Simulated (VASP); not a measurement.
A run of VASP 6.6.1:

INCAR

```
ALGO = Normal ; EDIFF = 1E-7
EDIFFG = -0.08 ; ENCUT = 600
GGA = PE ; GGA_COMPAT = F
IBRION = 2 ; ISIF = 3
ISMEAR = 0 ; LASPH = T
LCHARG = F ; LREAL = F
LWAVE = F ; NELM = 120
NELMIN = 4 ; NSW = 36
PREC = Accurate ; SIGMA = 0.2
```

The input KPOINTS:

```
k-points
0
Gamma
  7 7 3
```

The input POSCAR:

```
B2N
1.0
    2.7277932200      0.0000000000      0.0000000000
   -1.3638966100      2.3623382200      0.0000000000
    0.0000000000      0.0000000000      6.8715401700
B N
4 2
Direct
    0.0000000000      0.0000000000      0.8750000000
    0.0000000000      0.0000000000      0.1250000000
    0.3333333300      0.6666666700      0.5417000000
    0.6666666700      0.3333333300      0.4583000000
    0.3333333300      0.6666666700      0.7917000000
    0.6666666700      0.3333333300      0.2083000000
```

Potentials or basis: VASP PAW PBE potentials, release 64 (B, N).

Command:

```sh
$ cat potpaw_PBE.64/B/POTCAR potpaw_PBE.64/N/POTCAR > POTCAR
$ mpirun -np 1 vasp_std > vasp.out
```

Hardware: 1 thread of Intel Xeon 8481C, on a shared host.

**Question.** Estimate the wall time of this run.

**Answer.** It took 2.4 min on 1 thread of Intel Xeon 8481C (shared host), peak memory 0.18 GiB. Counts: scf iterations 105, k points 20, ion steps 12.
